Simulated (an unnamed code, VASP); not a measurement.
**Al2BN3: VASP beside the unnamed code**

POSCAR

```
Al2BN3
1.0
    2.9413941600      0.0000000000      0.0000000000
   -1.4706970800      2.5473220652      0.0000000000
    0.0000000000      0.0000000000      7.1800449146
B Al N
1 2 3
Direct
    0.0000000000      0.0000000000      0.0125449880
    0.6666666667      0.3333333333      0.6766337789
    0.3333333333      0.6666666667      0.3196956648
    0.6666666667      0.3333333333      0.9382271751
    0.3333333333      0.6666666667      0.5789656845
    0.0000000000      0.0000000000      0.2239327086
```

INCAR.step1

```
SYSTEM = Al2BN3
PREC     = Accurate       ! precision mode
ENCUT    = 520            ! plane-wave cutoff, eV
EDIFF    = 1E-5           ! SCF threshold, eV
ISMEAR   = 0              ! smearing method
SIGMA    = 0.01           ! smearing width, eV
LREAL    = .FALSE.        ! projectors in reciprocal space
LASPH    = .TRUE.         ! aspherical terms in the spheres
NELM     = 80             ! most SCF steps
ALGO     = Normal         ! electronic algorithm
ISIF     = 2              ! what is computed and relaxed
LWAVE    = .TRUE.         ! write WAVECAR
NBANDS   = 21             ! bands
GGA      = PE             ! functional
```

INCAR.step2

```
SYSTEM = Al2BN3
PREC     = Accurate       ! precision mode
ENCUT    = 520            ! plane-wave cutoff, eV
EDIFF    = 1E-7           ! SCF threshold, eV
ISMEAR   = 0              ! smearing method
SIGMA    = 0.01           ! smearing width, eV
LREAL    = .FALSE.        ! projectors in reciprocal space
LASPH    = .TRUE.         ! aspherical terms in the spheres
NELM     = 80             ! most SCF steps
ALGO     = Normal         ! electronic algorithm
ISIF     = 2              ! what is computed and relaxed
LWAVE    = .FALSE.        ! write WAVECAR
LCHARG   = .TRUE.         ! write CHGCAR
GGA      = PE             ! functional
LHFCALC  = .TRUE.         ! exact exchange
HFSCREEN = 0.2079         ! screening, 1/A
PRECFOCK = Fast         
LELF     = .TRUE.         ! ELF
LVHAR    = .TRUE.       
NBANDS   = 21             ! bands
ISTART   = 1
```

KPOINTS

```
regular mesh
0
G
  6 6 2
  0 0 0
```

Input for the unnamed code:

```yaml
crystal:
  lattice:
    - [2.94139416, 0.0, 0.0]
    - [-1.47069708, 2.5473220652, 0.0]
    - [0.0, 0.0, 7.1800449146]
  atoms:
    - { symbol: B, position: [0.0, 0.0, 0.012544988] }
    - { symbol: Al, position: [0.6666666667, 0.3333333333, 0.6766337789] }
    - { symbol: Al, position: [0.3333333333, 0.6666666667, 0.3196956648] }
    - { symbol: "N", position: [0.6666666667, 0.3333333333, 0.9382271751] }
    - { symbol: "N", position: [0.3333333333, 0.6666666667, 0.5789656845] }
    - { symbol: "N", position: [0.0, 0.0, 0.2239327086] }
kpoints:
  mp_grid: { grid: [6, 6, 2] }
  band_path:
    path:
      - [0.0, 0.0, 0.0]
      - [0.5, 0.0, 0.0]
      - [0.3333333333, 0.3333333333, 0.0]
      - [0.0, 0.0, 0.5]
      - [0.5, 0.0, 0.5]
      - [0.3333333333, 0.3333333333, 0.5]
      - [0.0, 0.5, 0.0]
    npoints: 1
hamiltonian:
  xc: hse06
scf:
  occupations: { method: fixed }
  n_extra_bands: 5
output:
  forces: true
  stress: true
  eigenvalues: true
  write_density: true
  write_potential: true
  elf: true
  volumetric_format: npy
```

Alike in both runs: task single point; functional HSE06; k mesh 6 × 6 × 2; no spin polarisation.

|  | VASP | unnamed code |
| --- | --- | --- |
| version | VASP 6.6.1 | unnamed code |
| potentials or method | VASP PAW PBE potentials, release 64 (B, Al, N) | plane waves, PAW |
| plane-wave cutoff (eV) | 520 | 420 |
| occupations | gaussian, width 0.01 eV | fixed |
| valence electrons in the cell | 24 | 24 |

```tsv
	VASP	unnamed code	unnamed code less VASP
gap on the k mesh at the Fermi level (eV)	4.30	4.30	-0.006
pressure (GPa)	-1.7	-1.6	+0.03
traceless stress, the component that is largest in VASP (GPa)	0.37	0.39	+0.025
rms of the force components (eV/Å)	0.048	0.048	+0.0001
```

Atom by atom the forces differ by 0.009 eV/Å (rms over components). The unnamed code's warnings: stress exchange threshold loose, stress scf threshold loose.

The k mesh is coarse, so the values compare programs but aren't converged.

Cost of the runs:

|  | VASP | unnamed code |
| --- | --- | --- |
| wall time | not given | 23 s |
| run on | 1 core | 4 threads |
| processor | Intel Xeon Platinum 8259CL (Skylake/Cascade Lake) | Intel Xeon Platinum 8259CL (Skylake/Cascade Lake) |
| launch command | `mpirun -np 1 vasp_std > vasp.out` | `dft run input.yaml --threads 4 --pin off --max-ram 6451MiB --backend cpu --events-out ev --progress --plain --runs-dir out` |

Each time is that of a single run on a shared host, so it is rough. A run may also have computed things that aren't shown. The unnamed code was a development build. These times show the scale of the cost.
